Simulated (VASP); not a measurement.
# Co (P6/mmm) in VASP: a series of runs

Co is run at these levels: PBE; tasks: single point.

Program: VASP 6.6.1. These are calculated values, not measurements. Logs are shortened: lines on timing, memory, paths and dates and some standing lists are left out, and cuts for length are marked.

## Step 1: The cell of the first run

It takes space group P6/mmm (No. 191, hexagonal). The conventional cell has a = 3.910 Å, b = 3.910 Å, c = 2.396 Å, α = 90.00°, β = 90.00°, γ = 120.00°. Within 3.2 Å of Co (site symmetry 6/mmm) lie 14 Co at 2.40 to 2.56 Å. Within 3.0 Å of Co (site symmetry -6m2) lie 11 Co at 2.26 to 2.56 Å.

This isn't the form of Co at room conditions, which is hcp.

## Step 2: Single point, PBE

The input, INCAR:

```
SYSTEM = Co
PREC = Accurate ; ENCUT = 520
EDIFF = 1E-6 ; ISMEAR = -1
SIGMA = 0.1 ; LREAL = .False.
LASPH = .True. ; NELM = 60
ALGO = Normal ; ISIF = 2
LWAVE = .False. ; LCHARG = .False.
GGA = PE ; NBANDS = 20
```

The input, KPOINTS:

```
Automatic mesh
0
Gamma
  9 9 13
  0 0 0
```

The input, POSCAR:

```
Co
1.0
    3.9095844549      0.0000000000      0.0000000000
   -1.9547922275      3.3857994561      0.0000000000
    0.0000000000      0.0000000000      2.3964108189
Co
3
Direct
    0.0000000000      0.0000000000      0.0000000000
    0.3333333333      0.6666666667      0.5000000000
    0.6666666667      0.3333333333      0.5000000000
```

Potentials or basis: VASP PAW PBE potentials, release 64 (Co).

Launch:

```sh
cat potpaw_PBE.64/Co/POTCAR > POTCAR
mpirun -np 1 vasp_std > vasp.out
```

OUTCAR:

```text
SYSTEM = Co
   PREC = Accurate
   ENCUT = 520
   EDIFF = 1E-6
   ISMEAR = -1
   LREAL = .False.
   LASPH = .True.
   NELM = 60
   ISIF = 2
   GGA = PE

 ion  position               nearest neighbor table
   1  0.000  0.000  0.000-   2 2.56   3 2.56   2 2.56   3 2.56   2 2.56   2 2.56   3 2.56   3 2.56
                             3 2.56   3 2.56   2 2.56   2 2.56
   2  0.333  0.667  0.500-   3 2.26   3 2.26   3 2.26   1 2.56   1 2.56   1 2.56   1 2.56   1 2.56
                             1 2.56
   3  0.667  0.333  0.500-   2 2.26   2 2.26   2 2.26   1 2.56   1 2.56   1 2.56   1 2.56   1 2.56
                             1 2.56

  LATTYP: Found a hexagonal cell.
 ALAT       =     3.9095844549
 C/A-ratio  =     0.6129579362

  Lattice vectors:

 A1 = (   3.9095844549,   0.0000000000,   0.0000000000)
 A2 = (  -1.9547922275,   3.3857994561,   0.0000000000)
 A3 = (   0.0000000000,   0.0000000000,   2.3964108189)

Analysis of symmetry for initial positions (statically):
=====================================================================
 Subroutine PRICEL returns:
 Original cell was already a primitive cell.

 Routine SETGRP: Setting up the symmetry group for a
 hexagonal supercell.

 Subroutine GETGRP returns: Found 24 space group operations
 (whereof 24 operations were pure point group operations)
 out of a pool of 24 trial point group operations.

The static configuration has the point symmetry D_6h.

Analysis of symmetry for dynamics (positions and initial velocities):
=====================================================================
 Subroutine PRICEL returns:
 Original cell was already a primitive cell.

 Routine SETGRP: Setting up the symmetry group for a
 hexagonal supercell.

 Subroutine GETGRP returns: Found 24 space group operations
 (whereof 24 operations were pure point group operations)
 out of a pool of 24 trial point group operations.

The dynamic configuration has the point symmetry D_6h.

 Subroutine INISYM returns: Found 24 space group operations
 (whereof 24 operations are pure point group operations),
 and found     1 'primitive' translations

----------------------------------------------------------------------------------------

                                     Primitive cell

  volume of cell :      31.7215

  direct lattice vectors                    reciprocal lattice vectors
     3.909584455  0.000000000  0.000000000     0.255781660  0.147675610  0.000000000
    -1.954792228  3.385799456  0.000000000     0.000000000  0.295351220  0.000000000
     0.000000000  0.000000000  2.396410819     0.000000000  0.000000000  0.417290722

  length of vectors
     3.909584455  3.909584455  2.396410819     0.295351220  0.295351220  0.417290722

  position of ions in fractional coordinates (direct lattice)
     0.000000000  0.000000000  0.000000000
     0.333333333  0.666666667  0.500000000
     0.666666667  0.333333333  0.500000000

  ion indices of the primitive-cell ions
   primitive index   ion index
                 1           1
                 2           2
                 3           3

----------------------------------------------------------------------------------------

 KPOINTS: Automatic mesh

Automatic generation of k-mesh.
 Grid dimensions read from file:
 generate k-points for:    9    9   13

 Generating k-lattice:

  Cartesian coordinates                     Fractional coordinates (reciprocal lattice)
     0.028420184  0.016408401  0.000000000     0.111111111  0.000000000  0.000000000
     0.000000000  0.032816802  0.000000000     0.000000000  0.111111111  0.000000000
     0.000000000  0.000000000  0.032099286     0.000000000  0.000000000  0.076923077

  Length of vectors
     0.032816802  0.032816802  0.032099286

  Shift w.r.t. Gamma in fractional coordinates (k-lattice)
     0.000000000  0.000000000  0.000000000

 Subroutine IBZKPT returns following result:
 ===========================================

 Found     84 irreducible k-points:

 Following reciprocal coordinates:
            Coordinates               Weight
  0.000000  0.000000  0.000000      1.000000
  0.111111 -0.000000  0.000000      6.000000
  0.222222 -0.000000  0.000000      6.000000
  0.333333 -0.000000  0.000000      6.000000
  0.444444 -0.000000  0.000000      6.000000
  0.111111  0.111111  0.000000      6.000000
[... 16 lines left out ...]
  0.333333  0.222222  0.076923     24.000000
  0.333333  0.333333  0.076923      4.000000
 [... further k-points ...]
   k-points           NKPTS =     84   k-points in BZ     NKDIM =     84   number of bands    NBANDS=     20
   number of dos      NEDOS =    301   number of ions     NIONS =      3
   total plane-waves  NPLWV =  16200
   dimension x,y,z NGX =    30 NGY =   30 NGZ =   18
   dimension x,y,z NGXF=    60 NGYF=   60 NGZF=   36
   ions per type =               3
   NGX,Y,Z   is equivalent  to a cutoff of  12.76, 12.76, 12.49 a.u.
   NGXF,Y,Z  is equivalent  to a cutoff of  25.51, 25.51, 24.97 a.u.
 SYSTEM =  Co
   PREC   = accura    normal or accurate (medium, high low for compatibility)
   ISTART =      0    job   : 0-new  1-cont  2-samecut
   ICHARG =      2    charge: 1-file 2-atom 10-const
   ISPIN  =      1    spin polarized calculation?
   LNONCOLLINEAR =      F non collinear calculations
   LSORBIT =      F    spin-orbit coupling
   LASPH  =      T    aspherical Exc in radial PAW
   ENCUT  =  520.0 eV  38.22 Ry    6.18 a.u.   7.27  7.27  4.46*2*pi/ulx,y,z
   NELM   =     60;   NELMIN=  2; NELMDL= -5     # of ELM steps
   EDIFF  = 0.1E-05   stopping-criterion for ELM
   LREAL  =      F    real-space projection
   EDIFFG = 0.1E-04   stopping-criterion for IOM
   NSW    =      0    number of steps for IOM
   IBRION =     -1    ionic relax: 0-MD 1-quasi-New 2-CG
   NFREE  =      0    steps in history (QN), initial steepest desc. (CG)
   ISIF   =      2    stress and relaxation
   ISYM   =      2    0-nonsym 1-usesym 2-fastsym
   POTIM  = 0.5000    time-step for ionic-motion
   TEBEG  =    0.0;   TEEND  =   0.0 temperature during run
   PSTRESS=    0.0 pullay stress
   NELECT =      27.0000    total number of electrons
   NUPDOWN=      -1.0000    fix difference up-down
   EMIN   =  10.00;   EMAX   =-10.00  energy-range for DOS
   EFERMI =   0.00;   METHOD = LEGACY
   ISMEAR =    -1;   SIGMA  =   0.10  broadening in eV -4-tet -1-fermi 0-gaus
   EFERMI_NEDOS =   21; number of points for ismear=-14 and -15
   IALGO  =     38    algorithm
   IMIX   =      4    mixing-type and parameters
     AMIX     =   0.40;   BMIX     =  1.00
     AMIX_MAG =   1.60;   BMIX_MAG =  1.00
  volume/ion in A,a.u.               =      10.57        71.36
  Fermi-wavevector in a.u.,A,eV,Ry     =   1.551476  2.931864 32.750280  2.407078
  Thomas-Fermi vector in A             =   2.655990
   LORBIT       =      0    0 simple, 1 ext, 2 COOP (PROOUT), +10 PAW based schemes
   GGA     = PE    functional components
   LHFCALC =     F    Hartree Fock is set to
   AEXX    =    0.0000 exact exchange contribution
   IVDW    =     0    specifies the selected vdW correction
   LEPSILON=     F    determine dielectric tensor
   LRPA    =     F    only Hartree local field effects (RPA)
 non-spin polarized calculation
  energy-cutoff  :      520.00
  volume of cell :       31.72
 maximum number of plane-waves:       903
 NGX is ok and might be reduce to    30
   NGX = 15   NGY = 15   NGZ =  9

 number of electron      26.9999995 magnetization

 Free energy of the ion-electron system (eV)
  ---------------------------------------------------
  ext. energy  EPLUGINS =         0.00000000
  ---------------------------------------------------
  free energy    TOTEN  =       -20.17537519 eV

  energy without entropy =      -19.87432835  energy(sigma->0) =      -20.02485177

 E-fermi :  10.5460     XC(G=0): -13.5621

 val. band max:       10.5451520673   @ k =   0.4444  -0.0000   0.0000
 cond. band min:      10.5463335680   @ k =   0.1111   0.1111   0.2308
 fundamental gap:      0.0011815007
 Fermi energy:        10.5459821861

 k-point     1 :       0.0000    0.0000    0.0000
  band No.  band energies     occupation
      1       1.5720      2.00000
      2       6.4094      2.00000
      3       7.6802      2.00000
      4       7.6802      2.00000
      5       7.6926      2.00000
      6       7.6926      2.00000
[... 12 lines left out ...]
     19      17.5679      0.00000
     20      17.5679      0.00000

 k-point     2 :       0.1111   -0.0000    0.0000
  band No.  band energies     occupation
      1       1.7495      2.00000
      2       6.4243      2.00000
      3       7.2436      2.00000
      4       7.4576      2.00000
      5       7.6939      2.00000
      6       8.0919      2.00000
[... 12 lines left out ...]
     19      18.4174      0.00000
     20      19.4244      0.00000

 k-point     3 :       0.2222   -0.0000    0.0000
  band No.  band energies     occupation
      1       2.2696      2.00000
      2       6.3233      2.00000
      3       6.8505      2.00000
      4       7.3509      2.00000
      5       7.3887      2.00000
      6       8.1883      2.00000
[... 12 lines left out ...]
     19      18.3274      0.00000
     20      21.4322      0.00000

 k-point     4 :       0.3333   -0.0000    0.0000
  band No.  band energies     occupation
      1       3.0915      2.00000
      2       5.9641      2.00000
      3       6.3450      2.00000
      4       7.2739      2.00000
      5       7.4439      2.00000
      6       8.0439      2.00000
[... 429 lines left out ...]
 k-point    23 :       0.3333    0.2222    0.0769
  band No.  band energies     occupation
      1       4.5814      2.00000
      2       5.4159      2.00000
      3       5.8300      2.00000
      4       7.6516      2.00000
      5       7.7860      2.00000
      6       7.9719      2.00000
[... 12 lines left out ...]
     19      20.7957      0.00000
     20      23.2108      0.00000

 k-point    24 :       0.3333    0.3333    0.0769
  band No.  band energies     occupation
      1       5.0588      2.00000
      2       5.4437      2.00000
      3       5.4437      2.00000
      4       7.7886      2.00000
      5       7.7886      2.00000
      6       8.0062      2.00000
[... 12 lines left out ...]
     19      23.0147      0.00000
     20      23.1546      0.00000

 [... further k-points ...]

------------------------ aborting loop because EDIFF is reached ----------------------------------------

  FORCE on cell =-STRESS in cart. coord.  units (eV):
  Direction    XX          YY          ZZ          XY          YZ          ZX
  --------------------------------------------------------------------------------------
  -------------------------------------------------------------------------------------
  Total       -0.1456618     -0.1456618     -0.1649954      0.0000000      0.0000000      0.0000000
  in kB       -7.3570383     -7.3570383     -8.3335367      0.0000000      0.0000000      0.0000000
  external PRESSURE =      -7.6825378 kB  Pullay stress =       0.0000000 kB

 VOLUME and BASIS-vectors are now :
 -----------------------------------------------------------------------------
  energy-cutoff  :      520.00
  volume of cell :       31.72
      direct lattice vectors                 reciprocal lattice vectors
     3.909584455  0.000000000  0.000000000     0.255781660  0.147675610  0.000000000
    -1.954792228  3.385799456  0.000000000     0.000000000  0.295351220  0.000000000
     0.000000000  0.000000000  2.396410819     0.000000000  0.000000000  0.417290722

 POSITION                                       TOTAL-FORCE (eV/Angst)
 -----------------------------------------------------------------------------------
      0.00000      0.00000      0.00000         0.000000      0.000000      0.000000
     -0.00000      2.25720      1.19821         0.000000      0.000000      0.000000
      1.95479      1.12860      1.19821        -0.000000     -0.000000     -0.000000
 -----------------------------------------------------------------------------------
    total drift:                               -0.000000      0.000000      0.000000

  FREE ENERGIE OF THE ION-ELECTRON SYSTEM (eV)
  ---------------------------------------------------
  free  energy   TOTEN  =       -20.1753751851 eV

  energy  without entropy=      -19.8743283514  energy(sigma->0) =      -20.02485177
```

Wall time 69 s (1 thread of AMD EPYC 7R43 (Zen 3), shared host); peak memory 0.13 GiB.

Results:

| Property | Result |
| --- | --- |
| Free energy | -20.1754 eV |
| Pressure | -0.8 GPa |
| Band gap on the k mesh | zero (an odd number of electrons rules out a gap without spin polarisation) |

Stress tensor (GPa, compression positive):
```
-0.74  0.00  0.00
 0.00 -0.74  0.00
 0.00  0.00 -0.83
```

Levels at points of the mesh, in eV from the Fermi level:
```
           k point  band 11  band 12  band 13  band 14  band 15  band 16  band 17  band 18
(0.00, 0.00, 0.00)    -0.96    -0.96    -0.92    -0.92     0.44     0.44     7.00     7.00
```

Caveat: the run has no spin polarisation. Spin polarisation is off, so any magnetic state and its effect on volume and gap are missing.

## Step 3: Single point, PBE (9.30 Å³/atom)

This run uses another cell than the first one, of 9.30 Å³/atom.

The input, INCAR:

```
SYSTEM = Co
PREC = Accurate
ENCUT = 520
EDIFF = 1E-7
ISMEAR = -1
SIGMA = 0.1
LREAL = .FALSE.
LASPH = .TRUE.
NELM = 100
ALGO = Normal
ISIF = 2
LWAVE = .FALSE.
LCHARG = .FALSE.
GGA = PE
NBANDS = 20
```

The input, KPOINTS:

```
Automatic mesh
0
G
  11 11 15
  0 0 0
```

The input, POSCAR:

```
Co
1.0
    3.7464921180      0.0000000000      0.0000000000
   -1.8732460590      3.2445573492      0.0000000000
    0.0000000000      0.0000000000      2.2964420767
Co
3
Direct
    0.0000000000      0.0000000000      0.0000000000
    0.3333333333      0.6666666667      0.5000000000
    0.6666666667      0.3333333333      0.5000000000
```

Potentials or basis: VASP PAW PBE potentials, release 64 (Co).

Launch:

```sh
cat potpaw_PBE.64/Co/POTCAR > POTCAR
mpirun -np 1 vasp_std > vasp.out
```

Run time: 1.8 min. Hardware: 1 thread of AMD EPYC 7R43 (Zen 3), shared host; peak memory 0.14 GiB.

Results (log left out):

```
Free energy            : -19.7711 eV
Pressure               : 39.4 GPa
Band gap on the k mesh : zero (an odd number of electrons rules out a gap without spin polarisation)
```

Stress tensor (GPa, compression positive):
```
40.11  0.00  0.00
 0.00 40.11  0.00
 0.00  0.00 38.06
```

Levels at points of the mesh, in eV from the Fermi level:
```tsv
k point	band 12	band 13	band 14	band 15	band 16	band 17
(0.00, 0.00, 0.00)	-1.16	-1.13	-1.13	0.54	0.54	7.77
```

Caveat: the cell stands under pressure; the run has no spin polarisation. Spin polarisation is off, so any magnetic state and its effect on volume and gap are missing.

[end of part 1 of 2]
